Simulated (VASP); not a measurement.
The system is SiO2.

```
CELL_PARAMETERS angstrom
4.17384 0.02980 -0.03014
0.02980 4.19890 0.04086
-0.01925 0.02609 2.67822
ATOMIC_POSITIONS crystal
Si 0.50962 0.49675 0.46444
Si 0.97801 0.00031 0.01422
O 0.69909 0.68543 0.00075
O 0.79470 0.19187 0.50002
O 0.30923 0.34506 0.97706
O 0.19518 0.81212 0.49895
```

```yaml
Program: VASP 6.6.1
Task: relaxation of cell and atoms
Functional: PBEsol
Potentials_or_basis: VASP PAW PBE potentials, release 64 (Si, O)
Cutoff: 600 eV
k_mesh: 4 × 4 × 6
Occupations: fermi-dirac, width 0.05 eV
Spin: no spin polarisation
```

At the start: pressure 9.3 GPa; volume 7.82 Å³/atom.

Question: Where does the relaxation end?

Answer: Over 21 steps the energy falls by 98.0 meV/atom and the volume is 7.86 Å³/atom (+0.4 %); space group P4_2/mnm (No. 136, to 0.05 Å).

Step by step:
| step | energy change (eV) | largest force (eV/Å) | pressure (GPa) | volume (Å³) |
| --- | --- | --- | --- | --- |
| 1 | 0.0000 | 3.5857 | 9.29 | 46.93 |
| 2 | 0.1756 | 4.3987 | -14.41 | 50.06 |
| 3 | -0.4412 | 1.2211 | -4.98 | 48.29 |
| 4 | -0.5634 | 0.4636 | 0.48 | 47.16 |
| 5 | -0.5634 | 0.4570 | 0.36 | 47.18 |
| 6 | -0.5755 | 0.4457 | -0.16 | 47.18 |
| 7 | -0.5776 | 0.2470 | -0.06 | 47.18 |
| 8 | -0.5816 | 0.1525 | -0.29 | 47.17 |
| 9 | -0.5817 | 0.1332 | -0.27 | 47.17 |
| 10 | -0.5832 | 0.0707 | 0.15 | 47.09 |
| 11 | -0.5833 | 0.0785 | 0.25 | 47.07 |
| 12 | -0.5844 | 0.0814 | 0.09 | 47.10 |
| 13 | -0.5850 | 0.1564 | -0.12 | 47.13 |
| 14 | -0.5857 | 0.1171 | -0.09 | 47.14 |
| 15 | -0.5868 | 0.0974 | 0.01 | 47.15 |
| 16 | -0.5869 | 0.1175 | 0.04 | 47.15 |
| 17 | -0.5874 | 0.0679 | -0.01 | 47.16 |
| 18 | -0.5876 | 0.0362 | -0.05 | 47.16 |
| 19 | -0.5877 | 0.0181 | -0.06 | 47.16 |
| 20 | -0.5877 | 0.0151 | -0.07 | 47.15 |
| 21 | -0.5877 | 0.0066 | 0.02 | 47.14 |

Final structure:
```
Si O
1.0
     4.19179    0.00031    0.00001
    -0.00022    4.19199   -0.00015
     0.00009    0.00021    2.68255
Si O
2 4
Direct
  0.49763 0.50522 0.49257
  0.99760 0.00527 0.99257
  0.69186 0.69943 0.99259
  0.80343 0.19943 0.49258
  0.30344 0.31109 0.99262
  0.19185 0.81112 0.49252
```

Caveat: the PAW data sets were made with another functional, which shifts forces and pressure a little.

Time and hardware: the PBEsol cell relaxation behind this (6 atoms in its input) needed 7 min of wall time on one MPI rank of AMD EPYC 9R14 (Zen 4). Command: `mpirun -np 1 vasp_std > vasp.out`. The host was shared with other jobs.
